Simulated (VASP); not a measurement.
## CoW30 (a cell with a defect): single point with PBE

System: CoW30 (a cell with a defect).

```xyz
31
Lattice="0.0000 6.3684 6.3684 6.3684 0.0000 6.3684 6.3684 6.3684 0.0000" Properties=species:S:1:pos:R:3 pbc="T T T"
W    -0.0170   -0.0202   -0.0065
W     1.5751    1.5727    1.5866
W     3.1709    3.1687    3.1827
W     3.2014    3.1985   -0.0256
W     4.7650    4.7621    1.6129
W     6.3322    6.3295    3.2369
W     7.9309    7.9281    4.8084
W     3.2015   -0.0396    3.2124
W     4.7648    1.5990    4.7758
W     6.3321    3.2232    6.3434
W     7.9309    4.7947    7.9422
W     6.3008    3.2248    3.2388
W     7.9321    4.7743    4.7883
W     9.5674    6.3551    6.3691
W    11.1512    7.9429    7.9566
W    -0.0373    3.1989    3.2128
W     1.6020    4.7620    4.7761
W     3.2257    6.3293    6.3432
W     4.7971    7.9280    7.9417
W     3.2275    6.2985    3.2386
W     4.7770    7.9292    4.7879
W     6.3578    9.5646    6.3691
W     7.9455   11.1489    7.9569
W     3.2275    3.2247    6.3125
W     4.7771    4.7742    7.9433
W     6.3579    6.3552    9.5783
W     7.9454    7.9428   11.1627
W     7.9698    7.9676    7.9815
W     9.5550    9.5528    9.5669
W    11.1471   11.1443   11.1583
Co    6.3698    6.3657    6.3792
```

```
Program             : VASP 6.6.1
Task                : single point
Functional          : PBE
Potentials or basis : VASP PAW PBE potentials, release 64 (W_sv, Co)
Cutoff              : 520 eV
k mesh              : 1 × 1 × 1
Occupations         : methfessel-paxton, width 0.1 eV
Spin                : collinear spin, ferromagnetic start
Starting moments    : [0.0, 0.0, 0.0, 0.0, 0.0, 0.0, 0.0, 0.0, 0.0, 0.0, 0.0, 0.0, 0.0, 0.0, 0.0, 0.0, 0.0, 0.0, 0.0, 0.0, 0.0, 0.0, 0.0, 0.0, 0.0, 0.0, 0.0, 0.0, 0.0, 0.0, 1.5] μB
```

The pressure is -15.3 GPa. The largest force is 0.024 eV/Å and the net moment is -2.94 μB per cell. The site moments are W +0.01, -0.02, -0.09, -0.01, -0.03, -0.08, -0.07, -0.04, -0.12, -0.00 (each value once); Co -1.63 μB and the valence electrons inside the program's atomic spheres are W 12.10, 12.01, 12.05, 12.09, 12.14, 12.04, 12.03, 12.11, 12.07, 11.98, 12.08, 12.13 (each value once); Co 8.07.

Forces in eV/Å, atoms in the order of the input:
```
W    0.007  0.013  0.015
W    0.000  0.000 -0.001
W    0.001 -0.005 -0.005
W   -0.009 -0.006 -0.006
W    0.003  0.007  0.000
W   -0.006 -0.006  0.013
W   -0.001 -0.001 -0.001
W   -0.011 -0.003 -0.007
W    0.004  0.000  0.009
W   -0.006  0.012 -0.006
W   -0.002 -0.003 -0.003
W   -0.013  0.006  0.006
W    0.010  0.003  0.002
W   -0.007  0.002  0.001
W    0.001 -0.001  0.001
W   -0.001 -0.012 -0.012
W   -0.004  0.006  0.004
W    0.016 -0.005 -0.005
W    0.000 -0.002  0.000
W    0.006 -0.015  0.006
W    0.001  0.011  0.007
W    0.002 -0.007  0.002
W   -0.001 -0.003 -0.003
W    0.006  0.005 -0.016
W    0.002  0.006  0.008
W    0.001  0.001 -0.004
W    0.003  0.001 -0.004
W   -0.007 -0.009 -0.010
W   -0.005 -0.010 -0.012
W    0.013  0.014  0.015
Co  -0.003  0.003  0.005
```

Stress tensor (GPa, compression positive):
```
-15.33  -0.11  -0.11
 -0.11 -15.33  -0.11
 -0.11  -0.11 -15.33
```

Levels at points of the mesh, in eV from the Fermi level:
Spin up:
```csv
k point,band 211,band 212,band 213,band 214,band 215,band 216
"(0.00, 0.00, 0.00)",-0.61,-0.60,-0.60,0.07,0.20,0.20
```
Spin down:
| k point | band 212 | band 213 | band 214 | band 215 | band 216 | band 217 | band 218 | band 219 | band 220 | band 221 |
| --- | --- | --- | --- | --- | --- | --- | --- | --- | --- | --- |
| (0.00, 0.00, 0.00) | -0.70 | -0.63 | -0.61 | -0.61 | -0.07 | 0.27 | 0.27 | 0.43 | 0.48 | 0.51 |

Wall time 41 min on 1 thread of Intel Xeon 8259CL, with other jobs on the host, peak memory 1 GiB.

Caveat: the k points lie up to 0.85 Å⁻¹ apart, too coarse for converged energies, forces and pressures; spin-orbit coupling is left out, which moves the levels of the heavy elements.
